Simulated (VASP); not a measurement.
Wanted: the native input for a VASP 6.6.1 run.

```
Task                   : single point
Functional             : PBE
Potentials or basis    : VASP PAW PBE potentials, release 64 (Mg, O)
Cutoff                 : 520 eV
k mesh                 : 6 × 6 × 1
Occupations            : gaussian, width 0.1 eV
Spin                   : no spin polarisation
Dipole correction      : yes
Further INCAR settings : ALGO = Normal; EDIFF = 1e-06; NBANDS = 11; NELMDL = -8
```

The structure of MgO lies in POSCAR:

```
MgO
1.0
    3.5129064889      0.0000000000      0.0000000000
   -1.7564532445      3.0422662605      0.0000000000
    0.0000000000      0.0000000000     28.0000000000
Mg O
1 1
Direct
    0.3333333333      0.6666666667      0.5073928571
    0.6666666667      0.3333333333      0.4926071429
```

These files were run (other wordings do the same):

INCAR

```
  PREC = Accurate
  ENCUT = 520
  EDIFF = 1E-6
  ISMEAR = 0
  SIGMA = 0.1
  LREAL = False
  LASPH = True
  NELM = 120
  ALGO = Normal
  ISIF = 2
  LWAVE = False
  LCHARG = True
  LDIPOL = True
  IDIPOL = 3
  DIPOL = 0.5 0.5 0.500
  GGA = PE
  LELF = True
  LVHAR = True
  LVACPOTAV = True
  NBANDS = 11
  GGA_COMPAT = False
  NELMDL = -8
```

KPOINTS

```
Automatic mesh
0
Gamma
  6 6 1
```

Potentials or basis: VASP PAW PBE potentials, release 64 (Mg, O).

Launch:

```sh
$ cat potpaw_PBE.64/Mg/POTCAR potpaw_PBE.64/O/POTCAR > POTCAR
$ mpirun -np 1 vasp_std > vasp.out
```

Results of the run:

```
Largest force          : 2.151 eV/Å
Band gap on the k mesh : 2.09 eV (least direct gap 2.32 eV)
```

Wall time 68 s on 1 thread of Intel Xeon 8259CL, on a shared host, peak memory 0.41 GiB.
